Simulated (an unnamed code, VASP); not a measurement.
## One calculation of RbNa6Fe6As6, two programs

```
CELL_PARAMETERS angstrom
3.95000 0.00000 0.00000
0.00000 3.95000 0.00000
0.00000 0.00000 40.16000
ATOMIC_POSITIONS crystal
Na 0.00000 0.50000 0.24151
Na 0.50000 0.00000 0.35633
Na 0.00000 0.50000 0.40525
Na 0.50000 0.00000 0.51965
Na 0.00000 0.50000 0.56852
Na 0.50000 0.00000 0.68243
As 0.50000 0.00000 0.26780
As 0.00000 0.50000 0.33027
As 0.50000 0.00000 0.43132
As 0.00000 0.50000 0.49357
As 0.50000 0.00000 0.59450
As 0.00000 0.50000 0.65694
Fe 0.00000 0.00000 0.29911
Fe 0.50000 0.50000 0.29911
Fe 0.00000 0.00000 0.46245
Fe 0.50000 0.50000 0.46245
Fe 0.00000 0.00000 0.62568
Fe 0.50000 0.50000 0.62568
Rb 0.00000 0.50000 0.75859
```

Alike in both runs: functional PBE; dispersion D3(BJ); k mesh 10 × 10 × 1; occupations gaussian, width 0.05 eV; no spin polarisation.

The unnamed code relaxed the structure, and its values are those at the end. VASP's run is a single point on that final structure, the one shown.

|  | VASP | unnamed code |
| --- | --- | --- |
| version | VASP 6.6.1 | unnamed code |
| potentials or method | VASP PAW PBE potentials, release 64 (Na_pv, As, Fe, Rb_sv) | scalar-relativistic, plane waves, PAW |
| plane-wave cutoff (eV) | 520 | 420 |
| valence electrons in the cell | 129 | 249 |

|  | VASP | unnamed code | unnamed code less VASP |
| --- | --- | --- | --- |
| gap on the k mesh at the Fermi level (eV) | none | none | - |
| rms of the force components (eV/Å) | 0.005 | 0.005 | -0.0001 |

A gap of «none» marks a metal or a gap that the smearing closes. VASP's potentials hold 129 valence electrons a cell and the unnamed code's 249, so a difference there can come from the potentials and not from the codes. The unnamed code's warnings: vacuum below fermi, vacuum density over bound, xc potential rough in thin density.

How long it took:

|  | unnamed code | VASP |
| --- | --- | --- |
| wall time | 9.4 min | not given |
| run on | 4 threads | 1 core |
| processor | Arm Neoverse V1 | AMD EPYC 9R45 (Zen 5) |
| launch command | `dft run input.yaml --threads 4 --pin off --max-ram 8192MiB --backend cpu --events-out ev --progress --plain --runs-dir out` | `mpirun -np 1 vasp_std > vasp.out` |

Each time is that of a single run on a host shared with other jobs, which can slow it. The unnamed code's time covers its whole relaxation, of 7 steps. The unnamed code was a development build. These times show the scale of the cost.
